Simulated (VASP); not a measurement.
A run of VASP 6.6.1 is set up as follows.

INCAR

```
ALGO = Fast
EDIFF = 1E-7
ENCUT = 520
GGA = PS
ISIF = 2
ISMEAR = 0
LASPH = T
LCHARG = F
LREAL = F
LWAVE = F
NBANDS = 15
NELM = 80
PREC = Accurate
SIGMA = 0.15
```

KPOINTS

```
k-points
0
Gamma
  24 24 14
```

File POSCAR:

```
Fe
1.0
    2.3948901125      0.0000000000      0.0000000000
   -1.1974450563      2.0740356767      0.0000000000
    0.0000000000      0.0000000000      3.9689547945
Fe
2
Direct
    0.3333333333      0.6666666667      0.2500000000
    0.6666666667      0.3333333333      0.7500000000
```

Potentials or basis: VASP PAW PBE potentials, release 64 (Fe).

Command:

```sh
$ cat potpaw_PBE.64/Fe/POTCAR > POTCAR
$ mpirun -np 1 vasp_std > vasp.out
```

Q: What does it give for the band gap on the k mesh?

A: Zero (band 8 reaches 8.20 eV, above the bottom of band 9 at 6.20 eV).

Q: What does it give for the pressure?

A: -1.3 GPa.

Stress tensor (GPa, compression positive):
```
  6.23   0.00   0.00
  0.00   6.23   0.00
  0.00   0.00 -16.49
```

Caveat: the PAW data sets were made with another functional, which shifts forces and pressure a little; the run has no spin polarisation. Spin polarisation is off, so any magnetic state and its effect on volume and gap are missing.

Cost: the PBEsol single point behind this (2 atoms in its input) took 72 s of wall time on one MPI rank of AMD EPYC 9R45 (Zen 5). The host was shared with other jobs.
